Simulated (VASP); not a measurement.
# In3GaP4 (P-4m2) in VASP: a series of runs

Aim: see how the results for In3GaP4 move with the level of theory and the settings. Levels: HSE06, PBE0. Tasks: single point.

All numbers are computed with VASP 6.6.1; they aren't measurements. Logs are shortened: lines on timing, memory, paths and dates and some standing lists are left out, and cuts for length are marked.

## Step 1: The cell of the first run

Symmetry: P-4m2, No. 115, tetragonal system. Conventional cell: a = 4.089 Å, b = 4.089 Å, c = 11.633 Å, α = 90.00°, β = 90.00°, γ = 90.00°. Ga (site symmetry -4m2) has 4 P at 2.41 Å within 3.2 Å. P (site symmetry 2mm) has 2 Ga at 2.41 Å and 2 In at 2.55 Å within 3.2 Å. P (site symmetry 2mm) has 4 In at 2.54 Å within 3.4 Å. Within 3.4 Å of In (site symmetry 2mm) lie 4 P at 2.54 to 2.55 Å. Within 3.4 Å of In (site symmetry -4m2) lie 4 P at 2.54 Å.

## Step 2: Single point, HSE06

Input file POSCAR:

```
In3GaP4
1.0
    4.0893212642      0.0000000000      0.0000000000
    0.0000000000      4.0893212642      0.0000000000
    0.0000000000      0.0000000000     11.6325111174
Ga P In
1 4 3
Direct
    0.0000000000      0.0000000000      0.0000000000
    0.0000000000      0.5000000000      0.1100860121
    0.5000000000      0.0000000000      0.3702926724
    0.0000000000      0.5000000000      0.6297073276
    0.5000000000      0.0000000000      0.8899139879
    0.5000000000      0.5000000000      0.2406627390
    0.0000000000      0.0000000000      0.5000000000
    0.5000000000      0.5000000000      0.7593372610
```

Input file INCAR.step1:

```
  PREC = Accurate
  ENCUT = 520
  EDIFF = 1E-5
  ISMEAR = 0
  SIGMA = 0.01
  LREAL = False
  LASPH = True
  NELM = 100
  ALGO = Normal
  ISIF = 2
  LWAVE = True
  GGA = PE
  NBANDS = 46
  KPAR = 4
```

Input file INCAR.step2:

```
  PREC = Accurate
  ENCUT = 520
  EDIFF = 1E-6
  ISMEAR = 0
  SIGMA = 0.01
  LREAL = False
  LASPH = True
  NELM = 100
  ALGO = Normal
  ISIF = 2
  LWAVE = False
  LCHARG = True
  GGA = PE
  LHFCALC = True
  HFSCREEN = 0.2079
  PRECFOCK = Fast
  LVHAR = True
  ISTART = 1
  NBANDS = 46
  KPAR = 4
```

Input file KPOINTS:

```
Automatic mesh
0
Gamma
  4 4 2
```

Potentials or basis: VASP PAW PBE potentials, release 64 (Ga_d, P, In_d).

Started as:

```bash
$ cat potpaw_PBE.64/Ga_d/POTCAR potpaw_PBE.64/P/POTCAR potpaw_PBE.64/In_d/POTCAR > POTCAR
$ cp INCAR.step1 INCAR
$ mpirun -np 4 vasp_std > vasp.out
$ cp INCAR.step2 INCAR
$ mpirun -np 4 vasp_std > vasp.out
```

OUTCAR:

```text
PREC = Accurate
   ENCUT = 520
   EDIFF = 1E-6
   ISMEAR = 0
   LREAL = False
   LASPH = True
   NELM = 100
   ISIF = 2
   GGA = PE
   LHFCALC = True
   HFSCREEN = 0.2079
   PRECFOCK = Fast
   ISTART = 1

 ion  position               nearest neighbor table
   1  0.000  0.000  0.000-   2 2.41   5 2.41   2 2.41   5 2.41
   2  0.000  0.500  0.110-   1 2.41   1 2.41   6 2.55   6 2.55
   3  0.500  0.000  0.370-   6 2.54   6 2.54   7 2.54   7 2.54
   4  0.000  0.500  0.630-   8 2.54   8 2.54   7 2.54   7 2.54
   5  0.500  0.000  0.890-   1 2.41   1 2.41   8 2.55   8 2.55
   6  0.500  0.500  0.241-   3 2.54   3 2.54   2 2.55   2 2.55
   7  0.000  0.000  0.500-   3 2.54   4 2.54   4 2.54   3 2.54
   8  0.500  0.500  0.759-   4 2.54   4 2.54   5 2.55   5 2.55

  LATTYP: Found a simple tetragonal cell.
 ALAT       =     4.0893212642
 C/A-ratio  =     2.8446068102

  Lattice vectors:

 A1 = (   4.0893212642,   0.0000000000,   0.0000000000)
 A2 = (   0.0000000000,   4.0893212642,   0.0000000000)
 A3 = (   0.0000000000,   0.0000000000,  11.6325111174)

Analysis of symmetry for initial positions (statically):
=====================================================================
 Subroutine PRICEL returns:
 Original cell was already a primitive cell.

 Routine SETGRP: Setting up the symmetry group for a
 simple tetragonal supercell.

 Subroutine GETGRP returns: Found  8 space group operations
 (whereof  8 operations were pure point group operations)
 out of a pool of 16 trial point group operations.

The static configuration has the point symmetry D_2d.

Analysis of symmetry for dynamics (positions and initial velocities):
=====================================================================
 Subroutine PRICEL returns:
 Original cell was already a primitive cell.

 Routine SETGRP: Setting up the symmetry group for a
 simple tetragonal supercell.

 Subroutine GETGRP returns: Found  8 space group operations
 (whereof  8 operations were pure point group operations)
 out of a pool of 16 trial point group operations.

The dynamic configuration has the point symmetry D_2d.

 Subroutine INISYM returns: Found  8 space group operations
 (whereof  8 operations are pure point group operations),
 and found     1 'primitive' translations

----------------------------------------------------------------------------------------

                                     Primitive cell

  volume of cell :     194.5252

  direct lattice vectors                    reciprocal lattice vectors
     4.089321264  0.000000000  0.000000000     0.244539359  0.000000000  0.000000000
     0.000000000  4.089321264  0.000000000     0.000000000  0.244539359  0.000000000
     0.000000000  0.000000000 11.632511117     0.000000000  0.000000000  0.085965961

  length of vectors
     4.089321264  4.089321264 11.632511117     0.244539359  0.244539359  0.085965961

  position of ions in fractional coordinates (direct lattice)
     0.000000000  0.000000000  0.000000000
     0.000000000  0.500000000  0.110086012
     0.500000000  0.000000000  0.370292672
     0.000000000  0.500000000  0.629707328
     0.500000000  0.000000000  0.889913988
     0.500000000  0.500000000  0.240662739
     0.000000000  0.000000000  0.500000000
     0.500000000  0.500000000  0.759337261

  ion indices of the primitive-cell ions
   primitive index   ion index
                 1           1
                 2           2
                 3           3
                 4           4
                 5           5
                 6           6
                 7           7
                 8           8

----------------------------------------------------------------------------------------

 KPOINTS: Automatic mesh

Automatic generation of k-mesh.
 Grid dimensions read from file:
 generate k-points for:    4    4    2

 Generating k-lattice:

  Cartesian coordinates                     Fractional coordinates (reciprocal lattice)
     0.061134840  0.000000000  0.000000000     0.250000000  0.000000000  0.000000000
     0.000000000  0.061134840  0.000000000     0.000000000  0.250000000  0.000000000
     0.000000000  0.000000000  0.042982981     0.000000000  0.000000000  0.500000000

  Length of vectors
     0.061134840  0.061134840  0.042982981

  Shift w.r.t. Gamma in fractional coordinates (k-lattice)
     0.000000000  0.000000000  0.000000000

 Subroutine IBZKPT returns following result:
 ===========================================

 Found     12 irreducible k-points:

 Following reciprocal coordinates:
            Coordinates               Weight
  0.000000  0.000000  0.000000      1.000000
  0.250000  0.000000  0.000000      4.000000
  0.500000  0.000000  0.000000      2.000000
  0.250000  0.250000  0.000000      4.000000
  0.500000  0.250000  0.000000      4.000000
  0.500000  0.500000  0.000000      1.000000
  0.000000  0.000000  0.500000      1.000000
  0.250000  0.000000  0.500000      4.000000
  0.500000  0.000000  0.500000      2.000000
  0.250000  0.250000  0.500000      4.000000
  0.500000  0.250000  0.500000      4.000000
  0.500000  0.500000  0.500000      1.000000
   k-points           NKPTS =     12   k-points in BZ     NKDIM =     32   number of bands    NBANDS=     46
   number of dos      NEDOS =    301   number of ions     NIONS =      8
   total plane-waves  NPLWV =  81000
   dimension x,y,z NGX =    30 NGY =   30 NGZ =   90
   dimension x,y,z NGXF=    60 NGYF=   60 NGZF=  180
   ions per type =               1   4   3
   NGX,Y,Z   is equivalent  to a cutoff of  12.20, 12.20, 12.86 a.u.
   NGXF,Y,Z  is equivalent  to a cutoff of  24.39, 24.39, 25.72 a.u.
 SYSTEM =  unknown system
   PREC   = accura    normal or accurate (medium, high low for compatibility)
   ISTART =      1    job   : 0-new  1-cont  2-samecut
   ICHARG =      0    charge: 1-file 2-atom 10-const
   ISPIN  =      1    spin polarized calculation?
   LNONCOLLINEAR =      F non collinear calculations
   LSORBIT =      F    spin-orbit coupling
   LASPH  =      T    aspherical Exc in radial PAW
   ENCUT  =  520.0 eV  38.22 Ry    6.18 a.u.   7.60  7.60 21.63*2*pi/ulx,y,z
   NELM   =    100;   NELMIN=  2; NELMDL=  0     # of ELM steps
   EDIFF  = 0.1E-05   stopping-criterion for ELM
   LREAL  =      F    real-space projection
   EDIFFG = 0.1E-04   stopping-criterion for IOM
   NSW    =      0    number of steps for IOM
   IBRION =     -1    ionic relax: 0-MD 1-quasi-New 2-CG
   NFREE  =      0    steps in history (QN), initial steepest desc. (CG)
   ISIF   =      2    stress and relaxation
   ISYM   =      3    0-nonsym 1-usesym 2-fastsym
   POTIM  = 0.5000    time-step for ionic-motion
   TEBEG  =    0.0;   TEEND  =   0.0 temperature during run
   PSTRESS=    0.0 pullay stress
   NELECT =      72.0000    total number of electrons
   NUPDOWN=      -1.0000    fix difference up-down
   EMIN   =  10.00;   EMAX   =-10.00  energy-range for DOS
   EFERMI =   0.00;   METHOD = LEGACY
   ISMEAR =     0;   SIGMA  =   0.01  broadening in eV -4-tet -1-fermi 0-gaus
   EFERMI_NEDOS =   21; number of points for ismear=-14 and -15
   IALGO  =     38    algorithm
   IMIX   =      1    mixing-type and parameters
     AMIX     =   0.40;   BMIX     =  1.00
     AMIX_MAG =   1.60;   BMIX_MAG =  1.00
  volume/ion in A,a.u.               =      24.32       164.09
  Fermi-wavevector in a.u.,A,eV,Ry     =   1.175422  2.221225 18.798027  1.381616
  Thomas-Fermi vector in A             =   2.311803
   LORBIT       =      0    0 simple, 1 ext, 2 COOP (PROOUT), +10 PAW based schemes
   GGA     = PE    functional components
   LHFCALC =     T    Hartree Fock is set to
   PRECFOCK=fast      Normal, Fast or Accurate (Low or Medium for compatibility)
   ENCUT4O =  -1.0   cutoff for four orbital integrals eV
   NKREDX  =     1    reduce k-point grid by
   NKREDY  =     1    reduce k-point grid by
   NKREDZ  =     1    reduce k-point grid by
   AEXX    =    0.2500 exact exchange contribution
   HFSCREEN=    0.2079 screening length (either q_TF or 0.3 A-1)
   HFSCREENC=   0.2079 screening length for correlation (either q_TF or 0.3 A-1)
   ENCUTFOCK=  -1.0 apply spherical cutoff to Coloumb kernel
   IVDW    =     0    specifies the selected vdW correction
   LEPSILON=     F    determine dielectric tensor
   LRPA    =     F    only Hartree local field effects (RPA)
 non-spin polarized calculation
 Gauss-broadening in eV      SIGMA  =   0.01
  energy-cutoff  :      520.00
  volume of cell :      194.53
 maximum number of plane-waves:      5264
  NGX = 18; NGY = 18; NGZ = 54

 number of electron      71.9999983 magnetization

 Free energy of the ion-electron system (eV)
  ---------------------------------------------------
  ext. energy  EPLUGINS =         0.00000000
  ---------------------------------------------------
  free energy    TOTEN  =       -40.47990431 eV

  energy without entropy =      -40.47990431  energy(sigma->0) =      -40.47990431

 E-fermi :   4.6539     XC(G=0):  -7.7689

 val. band max:        4.5285343678   @ k =   0.0000   0.0000   0.0000
 cond. band min:       6.0622905504   @ k =   0.0000   0.0000   0.0000
 fundamental gap:      1.5337561826
 Fermi energy:         4.6538873340

 k-point     1 :       0.0000    0.0000    0.0000
  band No.  band energies     occupation
      1     -12.6869      2.00000
      2     -12.6491      2.00000
      3     -12.6491      2.00000
      4     -12.6139      2.00000
      5     -12.5542      2.00000
      6     -11.5112      2.00000
[... 38 lines left out ...]
     45       9.3899      0.00000
     46       9.4308      0.00000

 k-point     2 :       0.2500    0.0000    0.0000
  band No.  band energies     occupation
      1     -12.6814      2.00000
      2     -12.6557      2.00000
      3     -12.6485      2.00000
      4     -12.6081      2.00000
      5     -12.5579      2.00000
      6     -11.4898      2.00000
[... 482 lines left out ...]
 k-point    12 :       0.5000    0.5000    0.5000
  band No.  band energies     occupation
      1     -12.6822      2.00000
      2     -12.6822      2.00000
      3     -12.6114      2.00000
      4     -12.5983      2.00000
      5     -12.5705      2.00000
      6     -11.5237      2.00000
[... 38 lines left out ...]
     45      13.1497      0.00000
     46      13.2287      0.00000

------------------------ aborting loop because EDIFF is reached ----------------------------------------

  FORCE on cell =-STRESS in cart. coord.  units (eV):
  Direction    XX          YY          ZZ          XY          YZ          ZX
  --------------------------------------------------------------------------------------
  -------------------------------------------------------------------------------------
  Total        0.0689110      0.0689110     -0.5726019      0.0000000      0.0000000      0.0000000
  in kB        0.5675745      0.5675745     -4.7161480      0.0000000      0.0000000      0.0000000
  external PRESSURE =      -1.1936663 kB  Pullay stress =       0.0000000 kB

 VOLUME and BASIS-vectors are now :
 -----------------------------------------------------------------------------
  energy-cutoff  :      520.00
  volume of cell :      194.53
      direct lattice vectors                 reciprocal lattice vectors
     4.089321264  0.000000000  0.000000000     0.244539359  0.000000000  0.000000000
     0.000000000  4.089321264  0.000000000     0.000000000  0.244539359  0.000000000
     0.000000000  0.000000000 11.632511117     0.000000000  0.000000000  0.085965961

 POSITION                                       TOTAL-FORCE (eV/Angst)
 -----------------------------------------------------------------------------------
      0.00000      0.00000      0.00000         0.000000     -0.000000      0.000000
      0.00000      2.04466      1.28058         0.000000     -0.000000      0.048660
      2.04466      0.00000      4.30743         0.000000     -0.000000      0.001049
      0.00000      2.04466      7.32508         0.000000     -0.000000     -0.001049
      2.04466      0.00000     10.35193         0.000000      0.000000     -0.048660
      2.04466      2.04466      2.79951        -0.000000      0.000000     -0.000840
      0.00000      0.00000      5.81626         0.000000     -0.000000      0.000000
      2.04466      2.04466      8.83300         0.000000     -0.000000      0.000840
 -----------------------------------------------------------------------------------
    total drift:                               -0.000001      0.000007     -0.000027

  FREE ENERGIE OF THE ION-ELECTRON SYSTEM (eV)
  ---------------------------------------------------
  free  energy   TOTEN  =       -40.4799043101 eV

  energy  without entropy=      -40.4799043101  energy(sigma->0) =      -40.47990431
```

It took 14 min on 4 MPI ranks of Intel Xeon 6975P-C (Granite Rapids), shared host; peak memory 0.49 GiB.

What came out:

| Item | Value |
| --- | --- |
| Free energy | -40.4799 eV |
| Pressure | -0.1 GPa |
| Largest force | 0.049 eV/Å |
| Band gap on the k mesh | 1.53 eV |

Forces in eV/Å, atoms in the order of the input:
```
Ga   0.000  0.000  0.000
P    0.000  0.000  0.049
P    0.000  0.000  0.001
P    0.000  0.000 -0.001
P    0.000  0.000 -0.049
In   0.000  0.000 -0.001
In   0.000  0.000  0.000
In   0.000  0.000  0.001
```

Stress tensor (GPa, compression positive):
```
 0.06  0.00  0.00
 0.00  0.06  0.00
 0.00  0.00 -0.47
```

Caveat: the PAW data sets were made with another functional, which shifts forces and pressure a little; spin-orbit coupling is left out, which moves the levels of the heavy elements.

(Part 1 of 2 ends here.)
